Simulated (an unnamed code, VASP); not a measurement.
## AlFe3B in VASP and in the unnamed code

INCAR

```
  PREC = Accurate
  ENCUT = 640
  EDIFF = 1E-6
  ISMEAR = -1
  SIGMA = 0.05
  LREAL = F
  LASPH = T
  NELM = 300
  ALGO = All
  ISIF = 2
  LWAVE = F
  LCHARG = F
  ISPIN = 2
  MAGMOM = 3 -3 3 0 0
  LORBIT = 11
  LMAXMIX = 4
  GGA = PS
  NBANDS = 27
  GGA_COMPAT = F
  ISEARCH = 1
  KPAR = 4
```

The input KPOINTS:

```
Automatic mesh
0
Gamma
  7 7 7
```

Contents of POSCAR:

```
AlFe3B
1.0
    3.8223220000      0.0000000000      0.0000000000
    0.0000000000      3.8223220000      0.0000000000
    0.0000000000      0.0000000000      3.8223220000
Fe Al B
3 1 1
Direct
    0.0000000000      0.0000000000      0.5000000000
    0.0000000000      0.5000000000      0.0000000000
    0.5000000000      0.0000000000      0.0000000000
    0.5000000000      0.5000000000      0.5000000000
    0.0000000000      0.0000000000      0.0000000000
```

File input.yaml:

```yaml
crystal:
  lattice:
    - [3.822322, 0.0, 0.0]
    - [0.0, 3.822322, 0.0]
    - [0.0, 0.0, 3.822322]
  atoms:
    - { symbol: Fe, position: [0.0, 0.0, 0.5], spin: 3.0 }
    - { symbol: Fe, position: [0.0, 0.5, 0.0], spin: -3.0 }
    - { symbol: Fe, position: [0.5, 0.0, 0.0], spin: 3.0 }
    - { symbol: Al, position: [0.5, 0.5, 0.5] }
    - { symbol: B, position: [0.0, 0.0, 0.0] }
hamiltonian:
  xc: pbesol
  pseudopotentials: { kind: paw }
magnetization:
  spin_polarized: true
kpoints:
  mp_grid: { grid: [7, 7, 7] }
scf:
  occupations: { method: fermi_dirac, width: 0.05 }
output:
  forces: true
  stress: true
  eigenvalues: true
  write_density: true
  write_potential: true
  elf: true
  volumetric_format: npy
```

Alike in both runs: task single point; functional PBEsol; k mesh 7 × 7 × 7; occupations fermi-dirac, width 0.05 eV; collinear spin.

|  | VASP | unnamed code |
| --- | --- | --- |
| version | VASP 6.6.1 | unnamed code |
| potentials or method | VASP PAW PBE potentials, release 64 (Fe, Al, B) | unnamed-code PAW |
| plane-wave cutoff (eV) | 640 | 420 |
| valence electrons in the cell | 30 | 54 |

|  | VASP | unnamed code | unnamed code less VASP |
| --- | --- | --- | --- |
| gap on the k mesh at the Fermi level (eV) | none | none | - |
| pressure (GPa) | -7.1 | -7.7 | -0.57 |
| net moment per atom (μB) | 0.82 | 0.82 | 0.000 |
| size of the moment on the site where the two differ most (μB) | 1.47 | 1.37 | -0.096 |

VASP's potentials were made for PBE, not for PBEsol. Site moments also hang on the region over which each program counts them. A gap of «none» marks a metal or a gap that the smearing closes. VASP's potentials hold 30 valence electrons a cell and the unnamed code's 54, so a difference there can come from the potentials and not from the codes.

How long it took:

- unnamed code: 7.2 s of wall time on 2 threads of an Intel Xeon 6975P-C (Granite Rapids), started by `dft run input.yaml --threads 2 --pin off --max-ram 5632MiB --backend cpu --events-out ev --progress --plain --runs-dir out`.

Each run was timed once on a host shared with other jobs, which can slow it. A time includes anything else that the run computed. The unnamed code was a development build. These times show the scale of the cost.
